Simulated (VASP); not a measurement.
# HfTeSe5 (P4/mmm) in VASP: notebook

The runs below take HfTeSe5 through single point, with PBE.

All numbers are computed with VASP 6.6.1; they aren't measurements. Logs are shortened: lines on timing, memory, paths and dates and some standing lists are left out, and cuts for length are marked.

### 1 The cell of the first run

The structure is tetragonal, space group P4/mmm (No. 123). Conventional cell: a = 4.700 Å, b = 4.700 Å, c = 7.459 Å, α = 90.00°, β = 90.00°, γ = 90.00°. Within 3.9 Å of Hf (site symmetry 4/mmm) lie 12 Se at 2.96 to 3.32 Å. Te (site symmetry 4/mmm) has 10 Se at 3.05 to 3.73 Å within 4.0 Å. Se (site symmetry 2mm) has 2 Hf at 2.96 Å and 8 Se at 2.96 to 3.87 Å and 2 Te at 3.05 Å within 3.9 Å. Se (site symmetry 4/mmm) has 8 Se at 2.96 Å and 4 Hf at 3.32 Å and 2 Te at 3.73 Å within 3.9 Å.

The cell was generated, and may not be a known phase.

### 2 Single point, PBE

Input file INCAR:

```
PREC = Accurate
ENCUT = 500
EDIFF = 1E-6
ISMEAR = 0
SIGMA = 0.15
LREAL = F
LASPH = T
NELM = 120
ALGO = Normal
ISIF = 2
LWAVE = F
LCHARG = F
GGA = PE
NBANDS = 32
GGA_COMPAT = F
```

Input file KPOINTS:

```
Automatic mesh
0
Gamma
  3 3 2
```

Input file POSCAR:

```
HfTeSe5
1.0
    4.6998911763      0.0000000000      0.0000000000
    0.0000000000      4.6998911763      0.0000000000
    0.0000000000      0.0000000000      7.4587463868
Hf Te Se
1 1 5
Direct
    0.5000000000      0.5000000000      0.0000000000
    0.0000000000      0.0000000000      0.5000000000
    0.0000000000      0.5000000000      0.2403433174
    0.0000000000      0.5000000000      0.7596566826
    0.5000000000      0.0000000000      0.2403433174
    0.5000000000      0.0000000000      0.7596566826
    0.0000000000      0.0000000000      0.0000000000
```

Potentials or basis: VASP PAW PBE potentials, release 64 (Hf_pv, Te, Se).

Command:

```bash
$ cat potpaw_PBE.64/Hf_pv/POTCAR potpaw_PBE.64/Te/POTCAR potpaw_PBE.64/Se/POTCAR > POTCAR
$ mpirun -np 1 vasp_std > vasp.out
```

OUTCAR:

```text
PREC = Accurate
   ENCUT = 500
   EDIFF = 1E-6
   ISMEAR = 0
   LREAL = F
   LASPH = T
   NELM = 120
   ISIF = 2
   GGA = PE

 ion  position               nearest neighbor table
   1  0.500  0.500  0.000-   3 2.96   4 2.96   5 2.96   6 2.96   5 2.96   6 2.96   3 2.96   4 2.96
                             7 3.32   7 3.32   7 3.32   7 3.32
   2  0.000  0.000  0.500-   3 3.05   4 3.05   5 3.05   6 3.05   3 3.05   4 3.05   5 3.05   6 3.05

   3  0.000  0.500  0.240-   1 2.96   1 2.96   2 3.05   2 3.05
   4  0.000  0.500  0.760-   1 2.96   1 2.96   2 3.05   2 3.05
   5  0.500  0.000  0.240-   1 2.96   1 2.96   2 3.05   2 3.05
   6  0.500  0.000  0.760-   1 2.96   1 2.96   2 3.05   2 3.05
   7  0.000  0.000  0.000-   1 3.32   1 3.32   1 3.32   1 3.32

  LATTYP: Found a simple tetragonal cell.
 ALAT       =     4.6998911763
 C/A-ratio  =     1.5870040618

  Lattice vectors:

 A1 = (   4.6998911763,   0.0000000000,   0.0000000000)
 A2 = (   0.0000000000,   4.6998911763,   0.0000000000)
 A3 = (   0.0000000000,   0.0000000000,   7.4587463868)

Analysis of symmetry for initial positions (statically):
=====================================================================
 Subroutine PRICEL returns:
 Original cell was already a primitive cell.

 Routine SETGRP: Setting up the symmetry group for a
 simple tetragonal supercell.

 Subroutine GETGRP returns: Found 16 space group operations
 (whereof 16 operations were pure point group operations)
 out of a pool of 16 trial point group operations.

The static configuration has the point symmetry D_4h.

Analysis of symmetry for dynamics (positions and initial velocities):
=====================================================================
 Subroutine PRICEL returns:
 Original cell was already a primitive cell.

 Routine SETGRP: Setting up the symmetry group for a
 simple tetragonal supercell.

 Subroutine GETGRP returns: Found 16 space group operations
 (whereof 16 operations were pure point group operations)
 out of a pool of 16 trial point group operations.

The dynamic configuration has the point symmetry D_4h.

 Subroutine INISYM returns: Found 16 space group operations
 (whereof 16 operations are pure point group operations),
 and found     1 'primitive' translations

----------------------------------------------------------------------------------------

                                     Primitive cell
[... 85 lines left out ...]
   NSW    =      0    number of steps for IOM
   IBRION =     -1    ionic relax: 0-MD 1-quasi-New 2-CG
   NFREE  =      0    steps in history (QN), initial steepest desc. (CG)
   ISIF   =      2    stress and relaxation
   ISYM   =      2    0-nonsym 1-usesym 2-fastsym
   POTIM  = 0.5000    time-step for ionic-motion
   TEBEG  =    0.0;   TEEND  =   0.0 temperature during run
   PSTRESS=    0.0 pullay stress
   NELECT =      46.0000    total number of electrons
   NUPDOWN=      -1.0000    fix difference up-down
   EMIN   =  10.00;   EMAX   =-10.00  energy-range for DOS
   EFERMI =   0.00;   METHOD = LEGACY
   ISMEAR =     0;   SIGMA  =   0.15  broadening in eV -4-tet -1-fermi 0-gaus
   EFERMI_NEDOS =   21; number of points for ismear=-14 and -15
   IALGO  =     38    algorithm
   IMIX   =      4    mixing-type and parameters
     AMIX     =   0.40;   BMIX     =  1.00
     AMIX_MAG =   1.60;   BMIX_MAG =  1.00
  volume/ion in A,a.u.               =      23.54       158.83
  Fermi-wavevector in a.u.,A,eV,Ry     =   1.069991  2.021991 15.577060  1.144882
  Thomas-Fermi vector in A             =   2.205688
   LORBIT       =      0    0 simple, 1 ext, 2 COOP (PROOUT), +10 PAW based schemes
   GGA     = PE    functional components
   LHFCALC =     F    Hartree Fock is set to
   AEXX    =    0.0000 exact exchange contribution
   IVDW    =     0    specifies the selected vdW correction
   LEPSILON=     F    determine dielectric tensor
   LRPA    =     F    only Hartree local field effects (RPA)
 non-spin polarized calculation
 Gauss-broadening in eV      SIGMA  =   0.15
  energy-cutoff  :      500.00
  volume of cell :      164.76
 maximum number of plane-waves:      4220
 NGX is ok and might be reduce to    36
   NGX = 17   NGY = 17   NGZ = 27

 number of electron      46.0000003 magnetization

 Free energy of the ion-electron system (eV)
  ---------------------------------------------------
  ext. energy  EPLUGINS =         0.00000000
  ---------------------------------------------------
  free energy    TOTEN  =       -30.99846925 eV

  energy without entropy =      -30.93495894  energy(sigma->0) =      -30.96671410

 E-fermi :   5.3087     XC(G=0):  -9.9912

 val. band max:        5.2217713788   @ k =   0.3333   0.0000   0.5000
 cond. band min:       5.3618356733   @ k =   0.3333   0.3333   0.0000
 fundamental gap:      0.1400642945
 Fermi energy:         5.3087393634

 k-point     1 :       0.0000    0.0000    0.0000
  band No.  band energies     occupation
      1     -26.9233      2.00000
      2     -26.9233      2.00000
      3     -26.8766      2.00000
      4     -10.1416      2.00000
      5      -8.3869      2.00000
      6      -7.3558      2.00000
[... 199 lines left out ...]
     31       8.3981      0.00000
     32       8.4945      0.00000

------------------------ aborting loop because EDIFF is reached ----------------------------------------

  FORCE on cell =-STRESS in cart. coord.  units (eV):
  Direction    XX          YY          ZZ          XY          YZ          ZX
  --------------------------------------------------------------------------------------
  -------------------------------------------------------------------------------------
  Total        0.0456527      0.0456527      0.3727768      0.0000000     -0.0000000      0.0000000
  in kB        0.4439520      0.4439520      3.6250834      0.0000000     -0.0000000      0.0000000
  external PRESSURE =       1.5043291 kB  Pullay stress =       0.0000000 kB

 VOLUME and BASIS-vectors are now :
 -----------------------------------------------------------------------------
  energy-cutoff  :      500.00
  volume of cell :      164.76
      direct lattice vectors                 reciprocal lattice vectors
     4.699891176  0.000000000  0.000000000     0.212770884  0.000000000  0.000000000
     0.000000000  4.699891176  0.000000000     0.000000000  0.212770884  0.000000000
     0.000000000  0.000000000  7.458746387     0.000000000  0.000000000  0.134070787

 POSITION                                       TOTAL-FORCE (eV/Angst)
 -----------------------------------------------------------------------------------
      2.34995      2.34995      0.00000         0.000000      0.000000      0.000000
      0.00000      0.00000      3.72937         0.000000      0.000000      0.000000
      0.00000      2.34995      1.79266        -0.000000     -0.000000     -0.083106
      0.00000      2.34995      5.66609         0.000000     -0.000000      0.083106
      2.34995      0.00000      1.79266        -0.000000      0.000000     -0.083106
      2.34995      0.00000      5.66609         0.000000      0.000000      0.083106
      0.00000      0.00000      0.00000         0.000000      0.000000      0.000000
 -----------------------------------------------------------------------------------
    total drift:                                0.000000      0.000000      0.000000

  FREE ENERGIE OF THE ION-ELECTRON SYSTEM (eV)
  ---------------------------------------------------
  free  energy   TOTEN  =       -30.9984692548 eV

  energy  without entropy=      -30.9349589417  energy(sigma->0) =      -30.96671410
```

stdout:

```text
POSCAR found type information on POSCAR HfTeSe
 POSCAR found :  3 types and       7 ions
 scaLAPACK will be used
 LDA part: xc-table for (Slater+PW92), standard interpolation
 POSCAR, INCAR and KPOINTS ok, starting setup
 FFT: planning ... GRIDC
 FFT: planning ... GRID_SOFT
 FFT: planning ... GRID
 WAVECAR not read
 entering main loop
```

Wall time 44 s (1 thread of Intel Xeon Platinum 8259CL at 2.50GHz (Skylake/Cascade Lake), shared host); peak memory 0.26 GiB.

Results:

```
Free energy            : -30.9985 eV
Pressure               : 0.2 GPa
Largest force          : 0.083 eV/Å
Band gap on the k mesh : zero (bands 23 and 24 overlap by 0.62 eV)
```

Forces on the atoms (eV/Å):
```
Hf   0.000  0.000  0.000
Te   0.000  0.000  0.000
Se   0.000  0.000 -0.083
Se   0.000  0.000  0.083
Se   0.000  0.000 -0.083
Se   0.000  0.000  0.083
Se   0.000  0.000  0.000
```

Stress tensor (GPa, compression positive):
```
0.04 0.00 0.00
0.00 0.04 0.00
0.00 0.00 0.36
```

Caveat: the k points lie up to 0.45 Å⁻¹ apart, too coarse for converged energies and pressures of a metal; spin-orbit coupling is left out, which moves the levels of the heavy elements.

(Continued in part 2 of 2.)

The gap in the log of VASP goes by the Fermi energy; the results here count the filled bands.